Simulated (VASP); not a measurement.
InBiO2:

```xyz
4
Lattice="3.7076 0.0000 0.0000 0.0000 3.7076 0.0000 0.0000 0.0000 5.2397" Properties=species:S:1:pos:R:3 pbc="T T T"
In    0.0000    0.0000    0.0000
Bi    1.8538    1.8538    2.6199
O     0.0000    0.0000    2.6199
O     1.8538    1.8538    0.0000
```

The cell was generated, and may not be a known phase.

* Program: VASP 6.6.1
* Task: relaxation of cell and atoms
* Functional: PBE
* Potentials or basis: VASP PAW PBE potentials, release 64 (In_d, Bi_d, O)
* Cutoff: 600 eV
* k mesh: 4 × 4 × 3
* Occupations: gaussian, width 0.15 eV
* Spin: no spin polarisation

At the start: pressure -5.9 GPa; volume 18.01 Å³/atom.

Q: Where does the relaxation end?

A: Over 3 steps the energy falls by 24.1 meV/atom and the volume is 16.80 Å³/atom (-6.7 %); space group P4/mmm (No. 123, to 0.1 Å) before and after.

The path:
```tsv
step	energy change (eV)	largest force (eV/Å)	pressure (GPa)	volume (Å³)
1	0.0000	0.0000	-5.94	72.03
2	-0.0779	0.0000	3.21	65.28
3	-0.0964	0.0000	0.04	67.21
```

Final structure:
```yaml
crystal:
  lattice:
    - [3.62856, 0.00000, 0.00000]
    - [0.00000, 3.62856, 0.00000]
    - [0.00000, 0.00000, 5.10445]
  atoms:
    - { symbol: In, position: [0.00000, 0.00000, 0.00000] }
    - { symbol: Bi, position: [0.50000, 0.50000, 0.50000] }
    - { symbol: O, position: [0.00000, 0.00000, 0.50000] }
    - { symbol: O, position: [0.50000, 0.50000, 0.00000] }
```

Caveat: the k points lie up to 0.43 Å⁻¹ apart in the final cell.

Run time: the PBE cell relaxation behind this (4 atoms in its input) needed 1.9 min on one MPI rank of Intel Xeon (Emerald Rapids). The command was `mpirun -np 1 vasp_std > vasp.out`. The host was shared with other jobs, which can slow a run.
